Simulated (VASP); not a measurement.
# Si23H4O48 (a cell with a defect) in VASP: notebook

Si23H4O48 (a cell with a defect) is run at these levels: PBE+D3(BJ); tasks: single point.

Program: VASP 6.6.1. These are calculated values, not measurements. Logs are shortened: lines on timing, memory, paths and dates and some standing lists are left out, and cuts for length are marked.

## (1) The cell of the first run

The cell holds a defect, 75 atoms: a = 9.832 Å, b = 9.832 Å, c = 10.818 Å, α = 90.00°, β = 90.00°, γ = 120.00°.

## (2) Single point, PBE+D3(BJ)

INCAR

```
SYSTEM = Si23H4O48
PREC = Accurate
ENCUT = 520
EDIFF = 1E-6
ISMEAR = 0
SIGMA = 0.02
LREAL = Auto
LASPH = .TRUE.
NELM = 100
ALGO = Normal
ISIF = 2
LWAVE = .FALSE.
LCHARG = .TRUE.
GGA = PE
IVDW = 12
LELF = .TRUE.
LVHAR = .TRUE.
NBANDS = 235
```

KPOINTS

```
Automatic mesh
0
G
  1 1 1
  0 0 0
```

POSCAR

```
Si23H4O48
1.0
    9.8316000000      0.0000000000      0.0000000000
   -4.9158000000      8.5144150000      0.0000000000
    0.0000000000      0.0000000000     10.8182000000
Si O H
23 48 4
Direct
    0.2668430000      0.0009767400      0.1634700000
    0.0028516000      0.2703680000      0.3357050000
    0.2306050000      0.2354080000      0.0001007300
    0.2653480000      0.9977494000      0.6636500000
    0.9932126000      0.2663560000      0.8350300000
    0.2323110000      0.2285110000      0.5017520000
    0.2682820000      0.5027390000      0.1672110000
    0.9997803800      0.7676140000      0.3331480000
    0.2338640000      0.7330290000      0.9966533000
    0.9989205000      0.7666930000      0.8327140000
    0.2344290000      0.7356140000      0.4976220000
    0.7692410000      0.0042952000      0.1672390000
    0.4984520000      0.2670890000      0.3326380000
    0.7266420000      0.2320240000      0.0002954000
    0.7657180000      0.0012322000      0.6669000000
    0.4945750000      0.2657660000      0.8320270000
    0.7327730000      0.2338080000      0.4992370000
    0.7651740000      0.5008340000      0.1672980000
    0.5011880000      0.7703670000      0.3320530000
    0.7350830000      0.7369020000      0.0012113000
    0.7631940000      0.4995590000      0.6663380000
    0.5046480000      0.7692100000      0.8316280000
    0.7327490000      0.7354920000      0.4996880000
    0.0687650000      0.2066210000      0.4462400000
    0.2961240000      0.3658270000      0.1099080000
    0.1402060000      0.4347450000      0.2786630000
    0.2024600000      0.0698960000      0.0553950000
    0.3623780000      0.2944360000      0.3913610000
    0.4306990000      0.1384180000      0.2213530000
    0.0654320000      0.2098730000      0.9457150000
    0.3038820000      0.3517710000      0.6166480000
    0.1356700000      0.4290170000      0.7780800000
    0.1997120000      0.0574320000      0.5499300000
    0.3584550000      0.2958220000      0.8879650000
    0.4284840000      0.1364520000      0.7217280000
    0.0679010000      0.7063220000      0.4438320000
    0.2991160000      0.8684090000      0.1031500000
    0.1368330000      0.9300380000      0.2735220000
    0.2040780000      0.5698520000      0.0580140000
    0.3639780000      0.7993980000      0.3865800000
    0.4342950000      0.6406840000      0.2215190000
    0.0677460000      0.7049810000      0.9423610000
    0.2993620000      0.8643310000      0.6090240000
    0.1350350000      0.9300380000      0.7738950000
    0.2058530000      0.5699500000      0.5554350000
    0.3593880000      0.7870590000      0.8833780000
    0.4574520000      0.6484340000      0.7143040000
    0.5683340000      0.2046660000      0.4411890000
    0.7907210000      0.3628830000      0.1097040000
    0.6344730000      0.4331810000      0.2768560000
    0.7032200000      0.0691220000      0.0573170000
    0.8658290000      0.2991990000      0.3913950000
    0.9337440000      0.1415760000      0.2241200000
    0.5617480000      0.2046160000      0.9436860000
    0.7914020000      0.3622690000      0.6109670000
    0.6303510000      0.4323090000      0.7751710000
    0.7053660000      0.0690910000      0.5554790000
    0.8539980000      0.2927100000      0.8882170000
    0.9307640000      0.1366270000      0.7244910000
    0.5684650000      0.7078670000      0.4422990000
    0.7990200000      0.8685060000      0.1101390000
    0.6394420000      0.9356300000      0.2772850000
    0.7054800000      0.5714430000      0.0574340000
    0.8637870000      0.7971160000      0.3899890000
    0.9305870000      0.6356190000      0.2243800000
    0.5697540000      0.7090080000      0.9453830000
    0.7944690000      0.8645580000      0.6107280000
    0.6368080000      0.9393260000      0.7782680000
    0.7041320000      0.5699330000      0.5561050000
    0.8633810000      0.7966100000      0.8896810000
    0.9285160000      0.6335080000      0.7246220000
    0.4522990000      0.5477660000      0.7253400000
    0.2297450000      0.3561110000      0.6755540000
    0.3027980000      0.5849670000      0.5956360000
    0.1154546700      0.4819638500      0.7037292400
```

Potentials or basis: VASP PAW PBE potentials, release 64 (Si, O, H).

On the command line:

```console
$ cat potpaw_PBE.64/Si/POTCAR potpaw_PBE.64/O/POTCAR potpaw_PBE.64/H/POTCAR > POTCAR
$ mpirun -np 1 vasp_gam > vasp.out
```

OUTCAR:

```text
SYSTEM = Si23H4O48
   PREC = Accurate
   ENCUT = 520
   EDIFF = 1E-6
   ISMEAR = 0
   LREAL = Auto
   LASPH = .TRUE.
   NELM = 100
   ISIF = 2
   GGA = PE
   IVDW = 12
 IVDW          = 12

 ion  position               nearest neighbor table
   1  0.267  0.001  0.163-  29 1.62  37 1.62  38 1.63  27 1.63   3 3.06  13 3.07   9 3.07   8 3.08

   2  0.003  0.270  0.336-  26 1.62  52 1.62  24 1.63  53 1.63  17 3.06   7 3.06   6 3.07  12 3.07

   3  0.231  0.235  0.000-  27 1.62  30 1.62  25 1.63  34 1.63   7 3.06  16 3.06   1 3.06   5 3.07
[... 83 lines left out ...]
  70  0.863  0.797  0.890-  10 1.62  20 1.63
  71  0.929  0.634  0.725-  21 1.62  10 1.63
  72  0.452  0.548  0.725-  47 0.97
  73  0.230  0.356  0.676-  31 0.99
  74  0.303  0.585  0.596-  45 0.99
  75  0.115  0.482  0.704-  32 1.03

  LATTYP: Found a hexagonal cell.
 ALAT       =     9.8316000000
 C/A-ratio  =     1.1003498922

  Lattice vectors:

 A1 = (   9.8316000000,   0.0000000000,   0.0000000000)
 A2 = (  -4.9158000000,   8.5144150000,   0.0000000000)
 A3 = (   0.0000000000,   0.0000000000,  10.8182000000)

Analysis of symmetry for initial positions (statically):
=====================================================================
 Subroutine PRICEL returns:
 Original cell was already a primitive cell.

 Routine SETGRP: Setting up the symmetry group for a
 hexagonal supercell.

 Subroutine GETGRP returns: Found  1 space group operations
 (whereof  1 operations were pure point group operations)
 out of a pool of 24 trial point group operations.

The static configuration has the point symmetry C_1 .

Analysis of symmetry for dynamics (positions and initial velocities):
=====================================================================
 Subroutine PRICEL returns:
 Original cell was already a primitive cell.

 Routine SETGRP: Setting up the symmetry group for a
 hexagonal supercell.

 Subroutine GETGRP returns: Found  1 space group operations
 (whereof  1 operations were pure point group operations)
 out of a pool of 24 trial point group operations.

The dynamic configuration has the point symmetry C_1 .

 Subroutine INISYM returns: Found  1 space group operations
 (whereof  1 operations are pure point group operations),
 and found     1 'primitive' translations

----------------------------------------------------------------------------------------

[... 219 lines left out ...]
   NFREE  =      0    steps in history (QN), initial steepest desc. (CG)
   ISIF   =      2    stress and relaxation
   ISYM   =      2    0-nonsym 1-usesym 2-fastsym
   POTIM  = 0.5000    time-step for ionic-motion
   TEBEG  =    0.0;   TEEND  =   0.0 temperature during run
   PSTRESS=    0.0 pullay stress
   NELECT =     384.0000    total number of electrons
   NUPDOWN=      -1.0000    fix difference up-down
   EMIN   =  10.00;   EMAX   =-10.00  energy-range for DOS
   EFERMI =   0.00;   METHOD = LEGACY
   ISMEAR =     0;   SIGMA  =   0.02  broadening in eV -4-tet -1-fermi 0-gaus
   EFERMI_NEDOS =   21; number of points for ismear=-14 and -15
   IALGO  =     38    algorithm
   IMIX   =      4    mixing-type and parameters
     AMIX     =   0.40;   BMIX     =  1.00
     AMIX_MAG =   1.60;   BMIX_MAG =  1.00
  volume/ion in A,a.u.               =      12.07        81.48
  Fermi-wavevector in a.u.,A,eV,Ry     =   1.229912  2.324196 20.581296  1.512683
  Thomas-Fermi vector in A             =   2.364781
   LORBIT       =      0    0 simple, 1 ext, 2 COOP (PROOUT), +10 PAW based schemes
   GGA     = PE    functional components
   LHFCALC =     F    Hartree Fock is set to
   AEXX    =    0.0000 exact exchange contribution
   IVDW    =    12    specifies the selected vdW correction
   LEPSILON=     F    determine dielectric tensor
   LRPA    =     F    only Hartree local field effects (RPA)
 non-spin polarized calculation
 Gauss-broadening in eV      SIGMA  =   0.02
  energy-cutoff  :      520.00
  volume of cell :      905.60
 maximum number of plane-waves:     12195
 NGX is ok and might be reduce to    80

 number of electron     384.0000017 magnetization

 Free energy of the ion-electron system (eV)
  ---------------------------------------------------
  ext. energy  EPLUGINS =         0.00000000
  ---------------------------------------------------
  free energy    TOTEN  =      -573.50113704 eV

  energy without entropy =     -573.50113704  energy(sigma->0) =     -573.50113704

 E-fermi :   1.2073     XC(G=0):  -9.2400

 val. band max:        1.0762175477   @ k =   0.0000   0.0000   0.0000
 cond. band min:       6.7914827193   @ k =   0.0000   0.0000   0.0000
 fundamental gap:      5.7152651716
 Fermi energy:         1.2073417310

 k-point     1 :       0.0000    0.0000    0.0000
  band No.  band energies     occupation
      1     -18.3449      2.00000
      2     -17.9021      2.00000
      3     -17.8944      2.00000
      4     -17.8751      2.00000
      5     -17.8573      2.00000
      6     -17.8324      2.00000
[... 196 lines left out ...]
    203       9.8018      0.00000
    204       9.8297      0.00000
 [bands above 204 left out]

------------------------ aborting loop because EDIFF is reached ----------------------------------------

 Edisp (eV)  -10.19626

 E8    (eV) :    -3.4070

  FORCE on cell =-STRESS in cart. coord.  units (eV):
  Direction    XX          YY          ZZ          XY          YZ          ZX
  --------------------------------------------------------------------------------------
  -------------------------------------------------------------------------------------
  Total       2.24839     5.35000     1.58308     0.68496    -0.32721    -0.76094
  in kB       3.97785     9.46522     2.80078     1.21184    -0.57889    -1.34625
  external pressure =        5.41 kB  Pullay stress =        0.00 kB

 VOLUME and BASIS-vectors are now :
 -----------------------------------------------------------------------------
  energy-cutoff  :      520.00
  volume of cell :      905.60
      direct lattice vectors                 reciprocal lattice vectors
     9.831600000  0.000000000  0.000000000     0.101712844  0.058723941  0.000000000
    -4.915800000  8.514415000  0.000000000     0.000000000  0.117447881  0.000000000
     0.000000000  0.000000000 10.818200000     0.000000000  0.000000000  0.092436819

 POSITION                                       TOTAL-FORCE (eV/Angst)
 -----------------------------------------------------------------------------------
      2.61869      0.00832      1.76845         0.017873     -0.000069     -0.011233
     -1.30104      2.30203      3.63172        -0.005496      0.006944     -0.004429
      1.11000      2.00436      0.00109        -0.029684     -0.009335     -0.017577
     -2.29594      8.49525      7.17950         0.008614      0.016558      0.023066
      8.45552      2.26787      9.03352         0.024390      0.070515     -0.036360
      1.16067      1.94564      5.42805        -0.004007      0.000259     -0.021704
[... 67 lines left out ...]
      0.10141      4.98065      6.44371         0.125127     -0.015702      0.062097
     -1.23413      4.10364      7.61308         0.704304     -0.659292      1.120702
 -----------------------------------------------------------------------------------
    total drift:                               -0.019821      0.002900     -0.014156

  FREE ENERGIE OF THE ION-ELECTRON SYSTEM (eV)
  ---------------------------------------------------
  free  energy   TOTEN  =      -583.6974017070 eV

  energy  without entropy=     -583.6974017070  energy(sigma->0) =     -583.69740171
```

Run time: 13 min. Hardware: 1 thread of AMD EPYC 7R43 (Zen 3), shared host; peak memory 0.9 GiB.

Results:

- Free energy: -583.6974 eV
- Pressure: 0.5 GPa
- Largest force: 1.516 eV/Å
- Band gap on the k mesh: 5.72 eV
- Dispersion energy per atom: -0.136 eV

Forces in eV/Å, atoms in the order of the input:
```
Si   0.018  0.000 -0.011
Si  -0.005  0.007 -0.004
Si  -0.030 -0.009 -0.018
Si   0.009  0.017  0.023
Si   0.024  0.071 -0.036
Si  -0.004  0.000 -0.022
Si   0.015 -0.006 -0.018
Si  -0.022  0.019 -0.015
Si   0.000 -0.024 -0.011
Si  -0.008  0.014  0.012
Si  -0.065  0.083 -0.044
Si   0.016  0.004 -0.015
Si  -0.007  0.010 -0.003
Si   0.002 -0.011 -0.013
Si   0.022  0.010  0.010
Si  -0.011  0.013  0.010
Si  -0.008 -0.022  0.005
Si   0.012 -0.006 -0.009
Si   0.015  0.015 -0.014
Si  -0.013 -0.012 -0.001
Si   0.004 -0.007  0.011
Si  -0.046  0.022  0.003
Si  -0.005 -0.012  0.010
O   -0.001  0.006 -0.001
O   -0.002  0.001  0.004
O    0.003  0.002  0.009
O    0.014 -0.003  0.008
O   -0.009 -0.005 -0.001
O   -0.003  0.007  0.004
O    0.008 -0.013  0.021
O    0.047  0.001 -0.041
O   -0.650  0.687 -1.185
O    0.004 -0.006 -0.004
O    0.006 -0.003  0.002
O   -0.007 -0.004 -0.010
O    0.016 -0.004  0.013
O   -0.003 -0.003  0.003
O    0.009 -0.005  0.002
O    0.005  0.004  0.009
O   -0.015 -0.023  0.022
O   -0.001  0.010  0.006
O   -0.008  0.007 -0.003
O    0.009 -0.032 -0.014
O    0.012  0.003 -0.011
O   -0.063 -0.076  0.058
O   -0.003  0.002  0.004
O   -0.022  0.042 -0.022
O   -0.004  0.004 -0.001
O   -0.007 -0.002  0.004
O    0.006  0.004  0.003
O    0.008 -0.007  0.006
O   -0.003 -0.003  0.005
O   -0.003  0.010  0.004
O   -0.008  0.000 -0.001
O    0.001 -0.001 -0.007
O    0.008  0.004 -0.006
O    0.000  0.001 -0.005
O   -0.026 -0.019  0.020
O   -0.010 -0.026 -0.012
O   -0.008  0.007 -0.006
O   -0.001 -0.003  0.000
O   -0.001 -0.005  0.006
O    0.008  0.000  0.003
O   -0.002 -0.004  0.004
O    0.000  0.010  0.009
O   -0.001  0.002 -0.003
O   -0.002 -0.015 -0.010
O    0.002  0.003  0.003
O    0.007  0.002 -0.001
O   -0.004 -0.006  0.001
O    0.003  0.002 -0.006
H    0.029 -0.094 -0.020
H   -0.081  0.038  0.103
H    0.125 -0.016  0.062
H    0.704 -0.659  1.121
```

Stress tensor (GPa, compression positive):
```
 0.40  0.12 -0.13
 0.12  0.95 -0.06
-0.13 -0.06  0.28
```

Caveat: the k points lie up to 0.74 Å⁻¹ apart.

(Part 1 of 2 ends here.)
